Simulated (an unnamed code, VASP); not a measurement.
Two plane-wave programs on Al3Ni

```
Al Ni
1.0
     6.58914    0.00000    0.00000
     0.00000    7.31764    0.00000
     0.00000    0.00000    4.76257
Al Ni
12 4
Direct
  0.00993 0.25000 0.91492
  0.17117 0.44373 0.36615
  0.17117 0.05627 0.36615
  0.32883 0.55627 0.86615
  0.67117 0.44373 0.13385
  0.82883 0.94373 0.63385
  0.67117 0.05627 0.13385
  0.82883 0.55627 0.63385
  0.32883 0.94373 0.86615
  0.50993 0.25000 0.58508
  0.99007 0.75000 0.08508
  0.49007 0.75000 0.41492
  0.87076 0.25000 0.44241
  0.37076 0.25000 0.05759
  0.12924 0.75000 0.55759
  0.62924 0.75000 0.94241
```

Alike in both runs: functional PBEsol; k mesh 6 × 6 × 8; occupations gaussian, width 0.1 eV; no spin polarisation.

The unnamed code relaxed the structure, and its values are those at the end. VASP's run is a single point on that final structure, the one shown.

```csv
,VASP,unnamed code
version,VASP 6.6.1,unnamed code
potentials or method,"VASP PAW PBE potentials, release 64 (Al, Ni)","scalar-relativistic, plane waves, PAW"
plane-wave cutoff (eV),520,420
valence electrons in the cell,76,108
```

```csv
,VASP,unnamed code,unnamed code less VASP
gap on the k mesh at the Fermi level (eV),none,none,-
pressure (GPa),0.1,0.0,-0.07
rms of the force components (eV/Å),0.004,0.001,-0.0033
```

VASP's potentials were made for PBE, not for PBEsol. A gap of «none» marks a metal or a gap that the smearing closes. VASP's potentials hold 76 valence electrons a cell and the unnamed code's 108, so a difference there can come from the potentials and not from the codes.

How long it took:

- unnamed code: 173 s of wall time on 4 threads of an AMD EPYC 7R43 (Zen 3), started by `dft run input.yaml --threads 4 --pin off --max-ram 10240MiB --backend cpu --events-out ev --progress --plain --runs-dir out`.

Each run was timed once on a host shared with other jobs, which can slow it. The unnamed code's time covers its whole relaxation, of 5 steps. The unnamed code was a development build. These times show the scale of the cost.
